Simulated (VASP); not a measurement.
# Y2SiB11 (a cell with a defect) in VASP: notebook

Y2SiB11 (a cell with a defect) is run at these levels: PBE; tasks: single point.

All numbers are computed with VASP 6.6.1; they aren't measurements. Logs are shortened: lines on timing, memory, paths and dates and some standing lists are left out, and cuts for length are marked.

## Step 1: The cell of the first run

The cell holds a defect, 14 atoms: a = 8.409 Å, b = 4.040 Å, c = 4.067 Å, α = 89.64°, β = 90.01°, γ = 91.91°.

## Step 2: Single point, PBE

Contents of INCAR:

```
  PREC = Accurate
  ENCUT = 420
  EDIFF = 1E-6
  ISMEAR = -1
  SIGMA = 0.1
  LREAL = F
  LASPH = T
  NELM = 120
  ALGO = Normal
  ISIF = 2
  LWAVE = F
  LCHARG = F
  GGA = PE
  NBANDS = 42
  GGA_COMPAT = F
```

Contents of KPOINTS:

```
regular mesh
0
Gamma
  2 4 4
```

Contents of POSCAR:

```
Y2SiB11
1.0
    8.4075970000     -0.1372410000     -0.0006900000
   -0.0686200000      4.0394960000      0.0128400000
   -0.0003450000      0.0128400000      4.0672580000
Y B Si
2 11 1
Direct
    0.9719173071      0.9815567283      0.0365596268
    0.4936973480      0.0118600253      0.9898748416
    0.2379094980      0.5022269176      0.1546972343
    0.7341582739      0.4876352324      0.1373088043
    0.2587505231      0.5729472516      0.7898013588
    0.7393490049      0.4811874802      0.7953345235
    0.0717480118      0.4987637233      0.4962385912
    0.6013776285      0.4885466634      0.4860104796
    0.4292054612      0.5930394255      0.4324143011
    0.8875738173      0.4939804565      0.4870280461
    0.7517776914      0.2083953657      0.5181834863
    0.2307697584      0.7416368103      0.4232199222
    0.7405652143      0.8272808031      0.5387395401
    0.2512841415      0.1592183881      0.4934147335
```

Potentials or basis: VASP PAW PBE potentials, release 64 (Y_sv, B, Si).

Launch:

```sh
$ cat potpaw_PBE.64/Y_sv/POTCAR potpaw_PBE.64/B/POTCAR potpaw_PBE.64/Si/POTCAR > POTCAR
$ mpirun -np 1 vasp_std > vasp.out
```

OUTCAR:

```text
PREC = Accurate
   ENCUT = 420
   EDIFF = 1E-6
   ISMEAR = -1
   LREAL = F
   LASPH = T
   NELM = 120
   ISIF = 2
   GGA = PE

 ion  position               nearest neighbor table
   1  0.972  0.982  0.037-  10 2.76   4 2.81   7 2.84  13 2.86  11 2.87  13 2.87  12 2.88  10 2.88
                             7 2.92   4 2.94   6 2.94  11 2.97   6 3.02   3 3.04  10 3.06   3 3.06
   2  0.494  0.012  0.990-   9 2.51   5 2.74   4 2.81   6 2.87   9 2.88  13 2.89   8 2.92   8 2.93
                            14 2.94  14 2.97  11 2.98  12 3.00   3 3.00   9 3.03   4 3.03   3 3.05
   3  0.238  0.502  0.155-  12 1.47   5 1.52  14 1.95   7 1.97   9 1.99   2 3.00   1 3.04   2 3.05
                             1 3.06
   4  0.734  0.488  0.137-   6 1.39   8 1.81  11 1.92  10 1.92  13 2.14   1 2.81   2 2.81   1 2.94
                             2 3.03
   5  0.259  0.573  0.790-   3 1.52  12 1.66   7 1.99   9 2.04  14 2.07  14 2.65   2 2.74   1 3.14
                             2 3.16
   6  0.739  0.481  0.795-   4 1.39  11 1.59   8 1.71  13 1.74  10 1.77   2 2.87   1 2.94   1 3.02
                             2 3.13
   7  0.072  0.499  0.496-  10 1.55  12 1.66   3 1.97   5 1.99  14 2.07   1 2.84   1 2.92   1 3.08
                             1 3.12
   8  0.601  0.489  0.486-   9 1.54   6 1.71  11 1.73  13 1.78   4 1.81   2 2.92   2 2.93   2 3.07
                             2 3.11
   9  0.429  0.593  0.432-   8 1.54  12 1.79   3 1.99   5 2.04  14 2.28   2 2.51   2 2.88   2 3.03
[... 7 lines left out ...]
  13  0.741  0.827  0.539-  11 1.54   6 1.74   8 1.78  10 1.87   4 2.14   1 2.86   1 2.87   2 2.89
                             2 3.15
  14  0.251  0.159  0.493-  12 1.72   3 1.95   5 2.07   7 2.07   9 2.28  12 2.38   5 2.65   2 2.94
                             2 2.97   1 3.06   1 3.28

  LATTYP: Found a triclinic cell.
 ALAT       =     4.0400991948
 B/A-ratio  =     2.0813145103
 C/A-ratio  =     1.0067273316
 COS(alpha) =     0.0002183940
 COS(beta)  =     0.0063359956
 COS(gamma) =     0.0333015700

  Lattice vectors:

 A1 = (  -0.0686200000,   4.0394960000,   0.0128400000)
 A2 = (  -8.4075970000,   0.1372410000,   0.0006900000)
 A3 = (  -0.0003450000,   0.0128400000,   4.0672580000)

Analysis of symmetry for initial positions (statically):
=====================================================================
 Subroutine PRICEL returns:
 Original cell was already a primitive cell.

 Routine SETGRP: Setting up the symmetry group for a
 triclinic supercell.

 Subroutine GETGRP returns: Found  1 space group operations
 (whereof  1 operations were pure point group operations)
 out of a pool of  2 trial point group operations.

The static configuration has the point symmetry C_1 .

[... 147 lines left out ...]
   EFERMI_NEDOS =   21; number of points for ismear=-14 and -15
   IALGO  =     38    algorithm
   IMIX   =      4    mixing-type and parameters
     AMIX     =   0.40;   BMIX     =  1.00
     AMIX_MAG =   1.60;   BMIX_MAG =  1.00
  volume/ion in A,a.u.               =       9.86        66.56
  Fermi-wavevector in a.u.,A,eV,Ry     =   1.233011  2.330052 20.685146  1.520315
  Thomas-Fermi vector in A             =   2.367758
   LORBIT       =      0    0 simple, 1 ext, 2 COOP (PROOUT), +10 PAW based schemes
   GGA     = PE    functional components
   LHFCALC =     F    Hartree Fock is set to
   AEXX    =    0.0000 exact exchange contribution
   IVDW    =     0    specifies the selected vdW correction
   LEPSILON=     F    determine dielectric tensor
   LRPA    =     F    only Hartree local field effects (RPA)
 non-spin polarized calculation
  energy-cutoff  :      420.00
  volume of cell :      138.09
 maximum number of plane-waves:      2728
   NGX = 29   NGY = 13   NGZ = 13

 number of electron      59.0000000 magnetization

 Free energy of the ion-electron system (eV)
  ---------------------------------------------------
  ext. energy  EPLUGINS =         0.00000000
  ---------------------------------------------------
  free energy    TOTEN  =       -89.29903629 eV

  energy without entropy =      -89.21302510  energy(sigma->0) =      -89.25603069

 E-fermi :   7.1723     XC(G=0): -11.3340

 val. band max:        7.1657002397   @ k =   0.5000   0.2500   0.0000
 cond. band min:       7.2153371392   @ k =   0.0000   0.0000   0.0000
 fundamental gap:      0.0496368996
 Fermi energy:         7.1723328882

 k-point     1 :       0.0000    0.0000    0.0000
  band No.  band energies     occupation
      1     -36.6327      2.00000
      2     -36.3819      2.00000
      3     -16.6925      2.00000
      4     -16.6017      2.00000
      5     -16.5616      2.00000
      6     -16.4567      2.00000
[... 869 lines left out ...]
     40      10.8873      0.00000
     41      11.4099      0.00000
 [bands above 41 left out]

------------------------ aborting loop because EDIFF is reached ----------------------------------------

  FORCE on cell =-STRESS in cart. coord.  units (eV):
  Direction    XX          YY          ZZ          XY          YZ          ZX
  --------------------------------------------------------------------------------------
  -------------------------------------------------------------------------------------
  Total        4.5667444     26.3472563     23.6339861      2.6905705      3.8267464     -0.9219640
  in kB       52.9835795    305.6820864    274.2025995     31.2161229     44.3980890    -10.6966687
  external PRESSURE =     210.9560885 kB  Pullay stress =       0.0000000 kB

 VOLUME and BASIS-vectors are now :
 -----------------------------------------------------------------------------
  energy-cutoff  :      420.00
  volume of cell :      138.09
      direct lattice vectors                 reciprocal lattice vectors
     8.407597000 -0.137241000 -0.000690000     0.118973039  0.002021015  0.000003712
    -0.068620000  4.039496000  0.012840000     0.004042060  0.247626783 -0.000781395
    -0.000345000  0.012840000  4.067258000     0.000007423 -0.000781395  0.245868355

 POSITION                                       TOTAL-FORCE (eV/Angst)
 -----------------------------------------------------------------------------------
      8.10412      3.83208      0.16063        -0.248324      0.100277     -0.007029
      4.14965     -0.00714      4.02589         0.696498      0.589513     -0.389038
      1.96573      1.99808      0.63548         0.778660     -2.731049     -1.829026
      6.13900      1.87081      0.56422         0.493735      0.422827     11.207844
      2.13588      2.28905      3.21950        -0.580169     -1.489472     -2.649000
      6.18286      1.85250      3.24050         0.319260      1.963453     -6.141265
      0.56883      2.01128      2.02469         3.334684     -1.185040      0.051916
      5.02245      1.89719      1.98259         1.401490      0.993265     -1.106029
      3.56774      2.34223      1.76606        -5.535606     -1.370591      1.246737
      7.42830      1.87987      1.98660        -0.642368      2.134491     -0.482256
      6.30616      0.74529      2.10974        -1.601060     -1.370170     -2.353751
      1.88918      2.96960      1.73071         0.736282      1.362836      3.125043
      6.16942      3.24708      2.20130         0.871014     -3.510707     -1.486918
      2.10160      0.61501      2.00872        -0.024096      4.090366      0.812772
 -----------------------------------------------------------------------------------
    total drift:                               -0.000114     -0.000080      0.000249

  FREE ENERGIE OF THE ION-ELECTRON SYSTEM (eV)
  ---------------------------------------------------
  free  energy   TOTEN  =       -89.2990362902 eV

  energy  without entropy=      -89.2130250971  energy(sigma->0) =      -89.25603069
```

stdout:

```text
POSCAR found type information on POSCAR Y B Si
 POSCAR found :  3 types and      14 ions
 scaLAPACK will be used
 LDA part: xc-table for (Slater+PW92), standard interpolation
 POSCAR, INCAR and KPOINTS ok, starting setup
 FFT: planning ... GRIDC
 FFT: planning ... GRID_SOFT
 FFT: planning ... GRID
 WAVECAR not read
 entering main loop
```

Wall time 2.4 min (1 thread of Intel Xeon 8481C, shared host); peak memory 0.24 GiB.

What came out:

```yaml
Free_energy: -89.2990 eV
Pressure: 21.1 GPa
Largest_force: 11.227 eV/Å
Band_gap_on_the_k_mesh: zero (an odd number of electrons rules out a gap without spin polarisation)
```

Forces in eV/Å, atoms in the order of the input:
```
Y   -0.248  0.100 -0.007
Y    0.696  0.590 -0.389
B    0.779 -2.731 -1.829
B    0.494  0.423 11.208
B   -0.580 -1.489 -2.649
B    0.319  1.963 -6.141
B    3.335 -1.185  0.052
B    1.401  0.993 -1.106
B   -5.536 -1.371  1.247
B   -0.642  2.134 -0.482
B   -1.601 -1.370 -2.354
B    0.736  1.363  3.125
B    0.871 -3.511 -1.487
Si  -0.024  4.090  0.813
```

Stress tensor (GPa, compression positive):
```
 5.30  3.12 -1.07
 3.12 30.57  4.44
-1.07  4.44 27.42
```

Caveat: the k points lie up to 0.39 Å⁻¹ apart, too coarse for converged energies and pressures of a metal; an odd number of electrons without spin polarisation forces a metal; a magnetic or distorted state may lie lower.

(Part 1 of 2 ends here.)

The gap in the log of VASP goes by the Fermi energy; the results here count the filled bands.